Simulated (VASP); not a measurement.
# AlN (P6_3mc) in VASP: further runs

The runs below take AlN through single point, with LDA.

Program: VASP 6.6.1. These are calculated values, not measurements. Logs are shortened: lines on timing, memory, paths and dates and some standing lists are left out, and cuts for length are marked.

**1. The cell of the first run**

It takes space group P6_3mc (No. 186, hexagonal). Conventional cell: a = 3.089 Å, b = 3.089 Å, c = 4.943 Å, α = 90.00°, β = 90.00°, γ = 120.00°. Within 2.5 Å of Al (site symmetry 3m) lie 4 N at 1.88 to 1.89 Å. Within 2.5 Å of N (site symmetry 3m) lie 4 Al at 1.88 to 1.89 Å.

**2. Single point, LDA**

The input, INCAR:

```
SYSTEM = AlN
PREC = Accurate ; ENCUT = 600
EDIFF = 1E-6 ; ISMEAR = 0
SIGMA = 0.02 ; LREAL = .FALSE.
LASPH = .TRUE. ; NELM = 120
ALGO = Normal ; ISIF = 2
LWAVE = .FALSE. ; LCHARG = .FALSE.
NBANDS = 16 ; GGA_COMPAT = .FALSE.
```

The input, KPOINTS:

```
regular mesh
0
G
  9 9 6
  0 0 0
```

The input, POSCAR:

```
AlN
1.0
    3.0886284217      0.0000000000      0.0000000000
   -1.5443142109      2.6748306761      0.0000000000
    0.0000000000      0.0000000000      4.9431609112
Al N
2 2
Direct
    0.3333333333      0.6666666667     -0.0024903995
    0.6666666667      0.3333333333      0.4975096005
    0.3333333333      0.6666666667      0.3794903995
    0.6666666667      0.3333333333      0.8794903995
```

Potentials or basis: VASP PAW LDA potentials, release 64 (Al, N).

Launch:

```bash
$ cat potpaw_LDA.64/Al/POTCAR potpaw_LDA.64/N/POTCAR > POTCAR
$ mpirun -np 1 vasp_std > vasp.out
```

OUTCAR:

```text
SYSTEM = AlN
   PREC = Accurate
   ENCUT = 600
   EDIFF = 1E-6
   ISMEAR = 0
   LREAL = .FALSE.
   LASPH = .TRUE.
   NELM = 120
   ISIF = 2

 ion  position               nearest neighbor table
   1  0.333  0.667  0.998-   4 1.88   4 1.88   4 1.88   3 1.89   2 3.05   2 3.05   2 3.05   2 3.05
                             2 3.05   2 3.05
   2  0.667  0.333  0.498-   3 1.88   3 1.88   3 1.88   4 1.89   1 3.05   1 3.05   1 3.05   1 3.05
                             1 3.05   1 3.05
   3  0.333  0.667  0.379-   2 1.88   2 1.88   2 1.88   1 1.89
   4  0.667  0.333  0.879-   1 1.88   1 1.88   1 1.88   2 1.89

  LATTYP: Found a hexagonal cell.
 ALAT       =     3.0886284217
 C/A-ratio  =     1.6004388474

  Lattice vectors:

 A1 = (   3.0886284217,   0.0000000000,   0.0000000000)
 A2 = (  -1.5443142109,   2.6748306761,   0.0000000000)
 A3 = (   0.0000000000,   0.0000000000,   4.9431609112)

Analysis of symmetry for initial positions (statically):
=====================================================================
 Subroutine PRICEL returns:
 Original cell was already a primitive cell.

 Routine SETGRP: Setting up the symmetry group for a
 hexagonal supercell.

 Subroutine GETGRP returns: Found 12 space group operations
 (whereof  6 operations were pure point group operations)
 out of a pool of 24 trial point group operations.

The static configuration has the point symmetry C_3v.
 The point group associated with its full space group is C_6v.

Analysis of symmetry for dynamics (positions and initial velocities):
=====================================================================
 Subroutine PRICEL returns:
 Original cell was already a primitive cell.

 Routine SETGRP: Setting up the symmetry group for a
 hexagonal supercell.

 Subroutine GETGRP returns: Found 12 space group operations
 (whereof  6 operations were pure point group operations)
 out of a pool of 24 trial point group operations.

The dynamic configuration has the point symmetry C_3v.
 The point group associated with its full space group is C_6v.

 Subroutine INISYM returns: Found 12 space group operations
 (whereof  6 operations are pure point group operations),
 and found     1 'primitive' translations

----------------------------------------------------------------------------------------

                                     Primitive cell

  volume of cell :      40.8382

  direct lattice vectors                    reciprocal lattice vectors
[... 95 lines left out ...]
   IBRION =     -1    ionic relax: 0-MD 1-quasi-New 2-CG
   NFREE  =      0    steps in history (QN), initial steepest desc. (CG)
   ISIF   =      2    stress and relaxation
   ISYM   =      2    0-nonsym 1-usesym 2-fastsym
   POTIM  = 0.5000    time-step for ionic-motion
   TEBEG  =    0.0;   TEEND  =   0.0 temperature during run
   PSTRESS=    0.0 pullay stress
   NELECT =      16.0000    total number of electrons
   NUPDOWN=      -1.0000    fix difference up-down
   EMIN   =  10.00;   EMAX   =-10.00  energy-range for DOS
   EFERMI =   0.00;   METHOD = LEGACY
   ISMEAR =     0;   SIGMA  =   0.02  broadening in eV -4-tet -1-fermi 0-gaus
   EFERMI_NEDOS =   21; number of points for ismear=-14 and -15
   IALGO  =     38    algorithm
   IMIX   =      4    mixing-type and parameters
     AMIX     =   0.40;   BMIX     =  1.00
     AMIX_MAG =   1.60;   BMIX_MAG =  1.00
  volume/ion in A,a.u.               =      10.21        68.90
  Fermi-wavevector in a.u.,A,eV,Ry     =   1.197915  2.263731 19.524358  1.435000
  Thomas-Fermi vector in A             =   2.333817
   LORBIT       =      0    0 simple, 1 ext, 2 COOP (PROOUT), +10 PAW based schemes
   GGA     = CA    functional components
   LHFCALC =     F    Hartree Fock is set to
   AEXX    =    0.0000 exact exchange contribution
   IVDW    =     0    specifies the selected vdW correction
   LEPSILON=     F    determine dielectric tensor
   LRPA    =     F    only Hartree local field effects (RPA)
 non-spin polarized calculation
 Gauss-broadening in eV      SIGMA  =   0.02
  energy-cutoff  :      600.00
  volume of cell :       40.84
 maximum number of plane-waves:      1387
 NGX is ok and might be reduce to    28

 number of electron      16.0000000 magnetization

 Free energy of the ion-electron system (eV)
  ---------------------------------------------------
  ext. energy  EPLUGINS =         0.00000000
  ---------------------------------------------------
  free energy    TOTEN  =       -32.84224855 eV

  energy without entropy =      -32.84224855  energy(sigma->0) =      -32.84224855

 E-fermi :   6.2854     XC(G=0): -11.3437

 val. band max:        6.1155711018   @ k =   0.0000   0.0000   0.0000
 cond. band min:      10.5398125871   @ k =   0.0000   0.0000   0.0000
 fundamental gap:      4.4242414854
 Fermi energy:         6.2853984351

 k-point     1 :       0.0000    0.0000    0.0000
  band No.  band energies     occupation
      1      -9.0586      2.00000
      2      -6.7645      2.00000
      3      -0.0392      2.00000
      4       5.2255      2.00000
      5       5.2255      2.00000
      6       5.8871      2.00000
[... 433 lines left out ...]
      3       1.2517      2.00000
      4       1.8519      2.00000
      5       1.8519      2.00000
      6       3.3279      2.00000
[... 8 lines left out ...]
     15      19.1444      0.00000
     16      21.2749      0.00000

 [... further k-points ...]

------------------------ aborting loop because EDIFF is reached ----------------------------------------

  FORCE on cell =-STRESS in cart. coord.  units (eV):
  Direction    XX          YY          ZZ          XY          YZ          ZX
  --------------------------------------------------------------------------------------
  -------------------------------------------------------------------------------------
  Total        0.1412857      0.1412857      0.1344128     -0.0000000      0.0000000     -0.0000000
  in kB        5.5429637      5.5429637      5.2733231     -0.0000000      0.0000000     -0.0000000
  external PRESSURE =       5.4530835 kB  Pullay stress =       0.0000000 kB

 VOLUME and BASIS-vectors are now :
 -----------------------------------------------------------------------------
  energy-cutoff  :      600.00
  volume of cell :       40.84
      direct lattice vectors                 reciprocal lattice vectors
     3.088628422  0.000000000  0.000000000     0.323768309  0.186927720  0.000000000
    -1.544314211  2.674830676  0.000000000     0.000000000  0.373855440  0.000000000
     0.000000000  0.000000000  4.943160911     0.000000000  0.000000000  0.202299706

 POSITION                                       TOTAL-FORCE (eV/Angst)
 -----------------------------------------------------------------------------------
     -0.00000      1.78322      4.93085         0.000000     -0.000000     -0.000507
      1.54431      0.89161      2.45927         0.000000      0.000000     -0.000507
     -0.00000      1.78322      1.87588         0.000000      0.000000      0.000507
      1.54431      0.89161      4.34746        -0.000000     -0.000000      0.000507
 -----------------------------------------------------------------------------------
    total drift:                               -0.000000      0.000000     -0.000809

  FREE ENERGIE OF THE ION-ELECTRON SYSTEM (eV)
  ---------------------------------------------------
  free  energy   TOTEN  =       -32.8422485476 eV

  energy  without entropy=      -32.8422485476  energy(sigma->0) =      -32.84224855
```

OSZICAR:

```text
N       E                     dE             d eps       ncg     rms          rms(c)
DAV:   1     0.441062018970E+02    0.44106E+02   -0.79967E+03  1536   0.100E+03
DAV:   2    -0.344096749033E+02   -0.78516E+02   -0.72224E+02  2160   0.191E+02
DAV:   3    -0.379703160869E+02   -0.35606E+01   -0.35503E+01  1960   0.411E+01
DAV:   4    -0.379884844477E+02   -0.18168E-01   -0.18167E-01  1848   0.354E+00
DAV:   5    -0.379886610878E+02   -0.17664E-03   -0.17664E-03  1976   0.342E-01    0.124E+01
DAV:   6    -0.329583498168E+02    0.50303E+01   -0.11440E+01  1608   0.242E+01    0.436E+00
DAV:   7    -0.329035940986E+02    0.54756E-01   -0.52404E-01  1864   0.488E+00    0.282E+00
DAV:   8    -0.328450111547E+02    0.58583E-01   -0.68062E-02  1608   0.219E+00    0.340E-01
DAV:   9    -0.328421475360E+02    0.28636E-02   -0.55097E-03  1936   0.537E-01    0.215E-01
DAV:  10    -0.328422920466E+02   -0.14451E-03   -0.56535E-04  1696   0.153E-01    0.101E-01
DAV:  11    -0.328422489623E+02    0.43084E-04   -0.76164E-05  1832   0.649E-02    0.187E-02
DAV:  12    -0.328422485476E+02    0.41462E-06   -0.15250E-06  1520   0.969E-03
   1 F= -.32842249E+02 E0= -.32842249E+02  d E =-.112655E-35
```

It took 32 s on 1 thread of Intel Xeon 8481C, shared host; peak memory 0.17 GiB.

What came out:

```
Free energy            : -32.8422 eV
Pressure               : 0.5 GPa
Band gap on the k mesh : 4.42 eV
```

Levels at points of the mesh, in eV from the valence-band top:
```
           k point  band 6  band 7  band 8  band 9  band 10  band 11
(0.00, 0.00, 0.00)   -0.23   -0.23    0.00    4.42     6.73    10.66
(0.00, 0.00, 0.50)   -0.57   -0.57   -0.57    6.61     6.61    10.32
```

**3. Single point, LDA**

This run uses another cell than the first one, of 10.43 Å³/atom.

The input, INCAR:

```
SYSTEM = AlN
ALGO = Normal
EDIFF = 1E-6
ENCUT = 600
GGA = CA
GGA_COMPAT = .False.
ISIF = 2
ISMEAR = 0
LASPH = .True.
LCHARG = .False.
LREAL = .False.
LWAVE = .False.
NBANDS = 16
NELM = 120
PREC = Accurate
SIGMA = 0.1
```

The input, KPOINTS:

```
k-points
0
Gamma
  6 6 4
  0 0 0
```

The input, POSCAR:

```
AlN
1.0
    3.1100000000      0.0000000000      0.0000000000
   -1.5550000000      2.6933390000      0.0000000000
    0.0000000000      0.0000000000      4.9800000000
Al N
2 2
Direct
    0.3333333000      0.6666667000      0.0000000000
    0.6666667000      0.3333333000      0.5000000000
    0.3333333000      0.6666667000      0.3770000000
    0.6666667000      0.3333333000      0.8770000000
```

Potentials or basis: VASP PAW LDA potentials, release 64 (Al, N).

Launch:

```bash
$ cat potpaw_LDA.64/Al/POTCAR potpaw_LDA.64/N/POTCAR > POTCAR
$ mpirun -np 1 vasp_std > vasp.out
```

It took 13 s on 1 thread of Intel Xeon 8481C, shared host; peak memory 0.15 GiB.

It converged, with:

```yaml
Free_energy: -32.8255 eV
Pressure: -3.7 GPa
Largest_force: 0.318 eV/Å
Band_gap_on_the_k_mesh: 4.31 eV
```

Forces on the atoms (eV/Å):
```
Al   0.000  0.000 -0.318
Al   0.000  0.000 -0.318
N    0.000  0.000  0.318
N    0.000  0.000  0.318
```

Stress tensor (GPa, compression positive):
```
-4.84  0.00  0.00
 0.00 -4.84  0.00
 0.00  0.00 -1.37
```

Levels at points of the mesh, in eV from the valence-band top:
```csv
k point,band 5,band 6,band 7,band 8,band 9,band 10,band 11,band 12
"(0.00, 0.00, 0.00)",-0.76,-0.11,-0.11,0.00,4.31,6.62,10.50,11.04
"(0.50, 0.00, 0.00)",-3.34,-2.01,-1.78,-0.59,5.72,5.72,8.17,10.24
"(0.00, 0.00, 0.50)",-0.44,-0.44,-0.44,-0.44,6.47,6.47,10.22,10.22
"(0.50, 0.00, 0.50)",-1.38,-1.38,-1.34,-1.34,5.25,5.25,9.19,9.19
```

Caveat: the cell stands under tension.
